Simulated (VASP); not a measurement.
A run of VASP 6.6.1:

Contents of INCAR:

```
PREC     = Accurate       # precision mode
ENCUT    = 520            # plane-wave cutoff, eV
EDIFF    = 1E-6           # SCF threshold, eV
ISMEAR   = 0              # smearing method
SIGMA    = 0.1            # smearing width, eV
LREAL    = False          # projectors in reciprocal space
LASPH    = True           # aspherical terms in the spheres
NELM     = 60             # most SCF steps
ALGO     = Fast           # electronic algorithm
ISIF     = 2              # what is computed and relaxed
LWAVE    = False          # write WAVECAR
LCHARG   = False          # write CHGCAR
GGA      = PS             # functional
NBANDS   = 26             # bands
```

File KPOINTS:

```
Automatic mesh
0
Gamma
  10 10 12
```

Contents of POSCAR:

```
Al3Ru2
1.0
   -1.5846213069      1.5873752600      7.0880715461
    1.5142696885     -1.4235815344      7.0376275691
    1.6072217161      1.4461819435     -7.0527840329
Al Ru
3 2
Direct
   -0.0326538363      0.0178433993     -0.0249130608
    0.8638062220      0.7529634263      0.0016917134
    0.2031287585      0.1825306051      0.0003583631
    0.6469758986      0.5900457088      0.0291984464
    0.3592498203      0.3750955108     -0.0424644107
```

Potentials or basis: VASP PAW PBE potentials, release 64 (Al, Ru_pv).

Command:

```bash
$ cat potpaw_PBE.64/Al/POTCAR potpaw_PBE.64/Ru_pv/POTCAR > POTCAR
$ mpirun -np 1 vasp_std > vasp.out
```

Hardware: 1 thread of Intel(R) Xeon(R) Platinum 8488C (Sapphire Rapids) (shared host).

Q: How long does it take, and how much memory?

A: Run time: 64 min on 1 thread of Intel(R) Xeon(R) Platinum 8488C (Sapphire Rapids), with other jobs on the host, peak memory 1.1 GiB. Counts: scf iterations 16, k points 604.
